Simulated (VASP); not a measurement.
Wanted: the native input for a VASP 6.6.1 run.

| Item | Value |
| --- | --- |
| Task | single point |
| Functional | PBE |
| Potentials or basis | VASP PAW PBE potentials, release 64 (Ga_d, Sn_d, Te, N) |
| Cutoff | 600 eV |
| k mesh | 2 × 2 × 2 |
| Occupations | gaussian, width 0.15 eV |
| Spin | no spin polarisation |
| Dipole correction | no |
| Further INCAR settings | ALGO = Normal; EDIFF = 1e-06; NBANDS = 49 |

The structure of GaSn3Te3N lies in POSCAR:

```
GaSn3Te3N
1.0
    6.1811438556      0.0000000027      0.0000000000
   -3.0905719302      5.3530276020      0.0000000000
    0.0000000000      0.0000000000      6.3054367973
Ga Sn Te N
1 3 3 1
Direct
    0.0000000000      0.0000000000      0.5000000000
    0.5000000000      0.0000000000      0.0000000000
    0.0000000000      0.5000000000      0.0000000000
    0.5000000000      0.5000000000      0.0000000000
    0.5000000000      0.0000000000      0.5000000000
    0.0000000000      0.5000000000      0.5000000000
    0.5000000000      0.5000000000      0.5000000000
    0.0000000000      0.0000000000      0.0000000000
```

The cell was generated, and may not be a known phase.

These files were run (other wordings do the same):

INCAR

```
PREC     = Accurate       # precision mode
ENCUT    = 600            # plane-wave cutoff, eV
EDIFF    = 1E-6           # SCF threshold, eV
ISMEAR   = 0              # smearing method
SIGMA    = 0.15           # smearing width, eV
LREAL    = F              # projectors in reciprocal space
LASPH    = T              # aspherical terms in the spheres
NELM     = 120            # most SCF steps
ALGO     = Normal         # electronic algorithm
ISIF     = 2              # what is computed and relaxed
LWAVE    = F              # write WAVECAR
LCHARG   = T              # write CHGCAR
GGA      = PE             # functional
LELF     = T              # ELF
LVHAR    = T            
NBANDS   = 49             # bands
GGA_COMPAT= F
```

KPOINTS

```
Automatic mesh
0
Gamma
  2 2 2
```

Potentials or basis: VASP PAW PBE potentials, release 64 (Ga_d, Sn_d, Te, N).

Run with:

```bash
$ cat potpaw_PBE.64/Ga_d/POTCAR potpaw_PBE.64/Sn_d/POTCAR potpaw_PBE.64/Te/POTCAR potpaw_PBE.64/N/POTCAR > POTCAR
$ mpirun -np 1 vasp_std > vasp.out
```

Results of the run:

```json
{
  "Pressure": "-0.2 GPa",
  "Band gap on the k mesh": "zero (bands 39 and 40 overlap by 1.75 eV)"
}
```

Caveat: the k points lie up to 0.59 Å⁻¹ apart, too coarse for converged energies and pressures of a metal; spin-orbit coupling is left out, which moves the levels of the heavy elements.

It took 100 s on 1 thread of Intel Xeon 8481C, with other jobs on the host, peak memory 0.38 GiB.
